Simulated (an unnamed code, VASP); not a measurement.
SiW6 in VASP and in the unnamed code

```xyz
7
Lattice="4.4683 0.0000 0.0000 -2.2341 3.8696 0.0000 0.0000 0.0000 21.7259" Properties=species:S:1:pos:R:3 pbc="T T T"
W     2.2341    1.2899    4.0000
W     0.0000    2.5797    4.9121
W     0.0000    0.0000    5.8242
W     2.2341    1.2899    6.6718
W     0.0000    2.5797    7.5323
W     0.0000    0.0000    8.3259
Si    0.0000    0.8599   10.8259
```

Alike in both runs: task single point; functional PBE; dispersion D3(BJ); k mesh 6 × 6 × 1; occupations gaussian, width 0.1 eV; no spin polarisation.

```csv
,VASP,unnamed code
version,VASP 6.6.1,unnamed code
potentials or method,"VASP PAW PBE potentials, release 64 (W_sv, Si)","scalar-relativistic, plane waves, PAW"
plane-wave cutoff (eV),520,420
valence electrons in the cell,88,88
```

VASP gave:

| Quantity | Value |
| --- | --- |
| gap on the k mesh at the Fermi level (eV) | none |
| rms of the force components (eV/Å) | 0.914 |

Task: What did the unnamed code give for the same quantities?

Result: gap on the k mesh at the Fermi level (eV): none; rms of the force components (eV/Å): 0.904.

Atom by atom the forces differ by 0.022 eV/Å (rms over components). A gap of «none» marks a metal or a gap that the smearing closes.

Neither program's run includes spin-orbit coupling.

How long it took:

|  | VASP | unnamed code |
| --- | --- | --- |
| wall time | not given | 51 s |
| run on | 1 core | 1 thread |
| processor | Intel Xeon 8259CL | Arm Neoverse N1 |
| launch command | `mpirun -np 1 vasp_std > vasp.out` | `dft run input.yaml --threads 1 --pin off --max-ram 3072MiB --backend cpu --events-out ev --progress --plain --runs-dir out` |

Each time is that of a single run on a host shared with other jobs, which can slow it. A time includes anything else that the run computed. The unnamed code was a development build.
